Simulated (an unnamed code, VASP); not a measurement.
# Sr3Zn2H: VASP beside the unnamed code

```
Sr Zn H
1.0
     5.13125    0.00000    0.00000
     0.00000    5.13125    0.00000
     0.00000    0.00000    8.62813
Sr Zn H
3 2 1
Cartesian
  2.5656 0.0000 0.2176
  0.0000 2.5656 0.2176
  2.5656 2.5656 3.6612
  2.5656 2.5656 6.8932
  0.0000 0.0000 2.3098
  0.0000 0.0000 3.9571
```

Change from the starting cell: species swapped into the Zr2As3Se type (P4mm, No. 99).

Alike in both runs: task relaxation of cell and atoms; functional PBE; k mesh 8 × 8 × 6; occupations gaussian, width 0.1 eV; no spin polarisation.

|  | VASP | unnamed code |
| --- | --- | --- |
| version | VASP 6.6.1 | unnamed code |
| potentials or method | VASP PAW PBE potentials, release 64 (Sr_sv, Zn, H) | scalar-relativistic, plane waves, PAW |
| plane-wave cutoff (eV) | 600 | 420 |
| valence electrons in the cell | 55 | 55 |

|  | VASP | unnamed code | unnamed code less VASP |
| --- | --- | --- | --- |
| gap on the k mesh at the Fermi level, each at its own relaxed structure (eV) | none | none | - |
| relaxed volume (Å³/atom) | 37.95 | 37.86 | -0.086 |
| relaxed length of the cell vector where the two differ most in proportion (Å) | 8.636 | 8.628 | -0.0083 |

A gap of «none» marks a metal or a gap that the smearing closes.

Run times:

- unnamed code: 94 s of wall time on 1 thread of an Arm Neoverse V2, started by `dft run input.yaml --threads 1 --pin off --max-ram 2560MiB --backend cpu --events-out ev --progress --plain --runs-dir out`.

Each time is that of a single run on a shared host, so it is rough. The unnamed code's time covers its whole relaxation, of 2 steps. The unnamed code was a development build.
